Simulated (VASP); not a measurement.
# NbSe2I: relaxation of cell and atoms with PBE

Crystal: NbSe2I.

```
Nb Se I
1.0
     4.70873    0.00000    0.00000
    -2.35437    4.07788    0.00000
     0.00000    0.00000    6.88629
Nb Se I
1 2 1
Direct
  0.66667 0.33333 0.00000
  0.33333 0.66667 0.50000
  0.00000 0.00000 0.50000
  0.33333 0.66667 0.00000
```

The cell was generated, and may not be a known phase.

```yaml
Program: VASP 6.6.1
Task: relaxation of cell and atoms
Functional: PBE
Potentials_or_basis: VASP PAW PBE potentials, release 64 (Nb_sv, Se, I)
Cutoff: 500 eV
k_mesh: 4 × 4 × 2
Occupations: gaussian, width 0.15 eV
Spin: no spin polarisation
Dipole_correction: no
Further_INCAR_settings: ALGO = Normal; EDIFF = 1e-07; IBRION = 2; EDIFFG = -0.08; NSW = 36; ISIF = 3
```

```
Relaxed volume                        : 31.79 Å³/atom
Relaxed cell                          : a = 4.624 Å, b = 4.624 Å, c = 6.868 Å, α = 90.00°, β = 90.00°, γ = 120.00°
Space group after relaxing (to 0.1 Å) : P-6m2 (No. 187)
Energy gained by relaxing             : 11.3 meV/atom
Ionic steps                           : 3
Pressure after relaxing               : 0.0 GPa
Band gap on the k mesh                : zero (bands 16 and 17 overlap by 0.08 eV)
```

Stress tensor (GPa, compression positive):
```
 0.00  0.00  0.00
 0.00  0.00  0.00
 0.00  0.00 -0.10
```

The path:
| step | energy change (eV) | largest force (eV/Å) | pressure (GPa) | volume (Å³) |
| --- | --- | --- | --- | --- |
| 1 | 0.0000 | 0.0000 | -2.07 | 132.23 |
| 2 | -0.0278 | 0.0000 | 1.43 | 124.19 |
| 3 | -0.0452 | 0.0000 | -0.03 | 127.15 |

Final structure:
```xyz
4
Lattice="4.6235 0.0000 0.0000 -2.3118 4.0041 0.0000 0.0000 0.0000 6.8680" Properties=species:S:1:pos:R:3 pbc="T T T"
Nb    2.3118    1.3347    6.8680
Se    0.0000    2.6694    3.4340
Se    0.0000    0.0000    3.4340
I     0.0000    2.6694    6.8680
```

Levels at points of the mesh, in eV from the Fermi level:
```tsv
k point	band 14	band 15	band 16	band 17	band 18	band 19
(0.00, 0.00, 0.00)	-0.05	-0.05	-0.01	0.14	0.14	0.60
(0.50, 0.00, 0.00)	-0.82	-0.73	-0.27	0.30	0.49	1.27
(0.00, 0.00, 0.50)	-0.37	-0.37	-0.02	0.57	0.57	0.67
(0.50, 0.00, 0.50)	-1.49	-0.51	-0.16	0.27	0.47	0.65
```

Wall time 96 s on 1 thread of Intel Xeon 8481C, on a shared host, peak memory 0.26 GiB.

Caveat: the k points lie up to 0.46 Å⁻¹ apart in the final cell; spin-orbit coupling is left out, which moves the levels of the heavy elements; this functional lacks dispersion, which binds layers or chains, so the pressure and a relaxed spacing across them are unreliable.
